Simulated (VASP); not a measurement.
Wanted: the native input for a VASP 6.6.1 run.

```yaml
Task: single point
Functional: PBE
Potentials_or_basis: VASP PAW PBE potentials, release 64 (V_sv)
Cutoff: 500 eV
k_mesh: 7 × 7 × 7
Occupations: fermi-dirac, width 0.1 eV
Spin: no spin polarisation
Dipole_correction: no
Further_INCAR_settings: ALGO = Normal; EDIFF = 1e-06; NBANDS = 12
```

The structure of V lies in POSCAR:

```
V
1.0
    2.4469372440      0.0000000000      0.0000000000
    0.0000000000      2.4469372440      0.0000000000
    0.0000000000      0.0000000000      2.4469372440
V
1
Direct
    0.0000000000      0.0000000000      0.0000000000
```

This isn't the form of V at room conditions, which is bcc.

The input as run:

INCAR

```
SYSTEM = V
PREC     = Accurate       ! precision mode
ENCUT    = 500            ! plane-wave cutoff, eV
EDIFF    = 1E-6           ! SCF threshold, eV
ISMEAR   = -1             ! smearing method
SIGMA    = 0.1            ! smearing width, eV
LREAL    = .FALSE.        ! projectors in reciprocal space
LASPH    = .TRUE.         ! aspherical terms in the spheres
NELM     = 120            ! most SCF steps
ALGO     = Normal         ! electronic algorithm
ISIF     = 2              ! what is computed and relaxed
LWAVE    = .FALSE.        ! write WAVECAR
LCHARG   = .FALSE.        ! write CHGCAR
GGA      = PE             ! functional
NBANDS   = 12             ! bands
GGA_COMPAT= .FALSE.
```

KPOINTS

```
regular mesh
0
G
  7 7 7
  0 0 0
```

Potentials or basis: VASP PAW PBE potentials, release 64 (V_sv).

Run with:

```bash
$ cat potpaw_PBE.64/V_sv/POTCAR > POTCAR
$ mpirun -np 1 vasp_std > vasp.out
```

Results of the run:

- Pressure: 0.0 GPa
- Band gap on the k mesh: zero (an odd number of electrons rules out a gap without spin polarisation)

Caveat: the k points lie up to 0.37 Å⁻¹ apart, too coarse for converged energies and pressures of a metal.

Wall time 2.7 s on 1 thread of Intel Xeon 8481C, with other jobs on the host, peak memory 0.11 GiB.
